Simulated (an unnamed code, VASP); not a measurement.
One calculation of Ge2N, two programs

INCAR

```
SYSTEM = Ge2N
  PREC = Accurate
  ENCUT = 520
  EDIFF = 1E-6
  ISMEAR = 0
  SIGMA = 0.1
  LREAL = .FALSE.
  LASPH = .TRUE.
  NELM = 100
  ALGO = Normal
  ISIF = 2
  LWAVE = .FALSE.
  LCHARG = .FALSE.
  GGA = PE
  NBANDS = 42
```

File KPOINTS:

```
regular mesh
0
G
  4 4 6
  0 0 0
```

Contents of POSCAR:

```
Ge2N
1.0
    2.8990712200     -2.5607574300      0.0000000000
    2.8990712200      2.5607574300      0.0000000000
    0.0000000000      0.0000000000      3.6254001700
Ge N
4 2
Direct
    0.6905052300      0.6905052300      0.0000000000
    0.3094947700      0.3094947700      0.5000000000
    0.3094947700      0.3094947700      0.0000000000
    0.6905052300      0.6905052300      0.5000000000
    0.9592913100      0.0407086900      0.2500000000
    0.0407086900      0.9592913100      0.7500000000
```

Input for the unnamed code:

```yaml
crystal:
  lattice:
    - [2.89907122, -2.56075743, 0.0]
    - [2.89907122, 2.56075743, 0.0]
    - [0.0, 0.0, 3.62540017]
  atoms:
    - { symbol: Ge, position: [0.69050523, 0.69050523, 0.0] }
    - { symbol: Ge, position: [0.30949477, 0.30949477, 0.5] }
    - { symbol: Ge, position: [0.30949477, 0.30949477, 0.0] }
    - { symbol: Ge, position: [0.69050523, 0.69050523, 0.5] }
    - { symbol: "N", position: [0.95929131, 0.04070869, 0.25] }
    - { symbol: "N", position: [0.04070869, 0.95929131, 0.75] }
basis:
  ecutwfc: 420
kpoints:
  mp_grid: { grid: [4, 4, 6] }
hamiltonian:
  xc: pbe
scf:
  occupations: { method: gaussian, width: 0.1 }
  lower_state_search: "off"
output:
  forces: true
  stress: true
  eigenvalues: true
```

Alike in both runs: task single point; functional PBE; k mesh 4 × 4 × 6; occupations gaussian, width 0.1 eV; no spin polarisation.

|  | VASP | unnamed code |
| --- | --- | --- |
| version | VASP 6.6.1 | unnamed code |
| potentials or method | VASP PAW PBE potentials, release 64 (Ge_d, N) | scalar-relativistic, plane waves, PAW |
| plane-wave cutoff (eV) | 520 | 420 |
| valence electrons in the cell | 66 | 66 |

|  | VASP | unnamed code | unnamed code less VASP |
| --- | --- | --- | --- |
| gap on the k mesh at the Fermi level (eV) | none | none | - |
| rms of the force components (eV/Å) | 1.478 | 1.482 | +0.0048 |

Atom by atom the forces differ by 0.005 eV/Å (rms over components). A gap of «none» marks a metal or a gap that the smearing closes.

The k mesh is coarse, so the values compare programs but aren't converged.

Run times:

- unnamed code: 3.8 s of wall time on 1 thread of an Arm Neoverse V2, started by `dft run input.yaml --threads 1 --pin off --max-ram 2560MiB --backend cpu --events-out ev --progress --plain --runs-dir out`.

Each run was timed once on a shared host, so it is rough. A time includes anything else that the run computed. The unnamed code was a development build.
